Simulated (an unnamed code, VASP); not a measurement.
**Si in VASP and in the unnamed code**

```
CELL_PARAMETERS angstrom
4.71244 0.00000 0.00000
-2.35622 4.08109 0.00000
0.00000 0.00000 8.32809
ATOMIC_POSITIONS crystal
Si 0.00000 0.00000 0.25000
Si 0.00000 0.00000 0.75000
Si 0.33333 0.66667 0.58234
Si 0.66667 0.33333 0.08234
Si 0.66667 0.33333 0.41766
Si 0.33333 0.66667 0.91766
Si 0.33333 0.66667 0.25000
Si 0.66667 0.33333 0.75000
```

Alike in both runs: task relaxation of cell and atoms; functional PBE; k mesh 6 × 6 × 2; occupations gaussian, width 0.1 eV; no spin polarisation.

```csv
,VASP,unnamed code
version,VASP 6.6.1,unnamed code
potentials or method,"VASP PAW PBE potentials, release 64 (Si)","scalar-relativistic, plane waves, PAW"
plane-wave cutoff (eV),600,420
valence electrons in the cell,32,32
```

```tsv
	VASP	unnamed code	unnamed code less VASP
gap on the k mesh at the Fermi level, each at its own relaxed structure (eV)	none	none	-
relaxed volume (Å³/atom)	15.54	15.55	+0.008
relaxed length of the cell vector where the two differ most in proportion (Å)	7.933	7.919	-0.0140
```

A gap of «none» marks a metal or a gap that the smearing closes.

The k mesh is coarse, so the values compare programs but aren't converged. Noted on VASP's run: the volume moved by over 15 %.

How long it took:

|  | VASP | unnamed code |
| --- | --- | --- |
| wall time | not given | 15 s |
| run on | 1 core | 1 thread |
| processor | AMD EPYC 9R45 (Zen 5) | Arm Neoverse V2 |
| launch command | `mpirun -np 1 vasp_std > vasp.out` | `dft run input.yaml --threads 1 --pin off --max-ram 2560MiB --backend cpu --events-out ev --progress --plain --runs-dir out` |

Each time is that of a single run on a host shared with other jobs, which can slow it. The unnamed code's time covers its whole relaxation, of 5 steps. The unnamed code was a development build. These times show the scale of the cost.
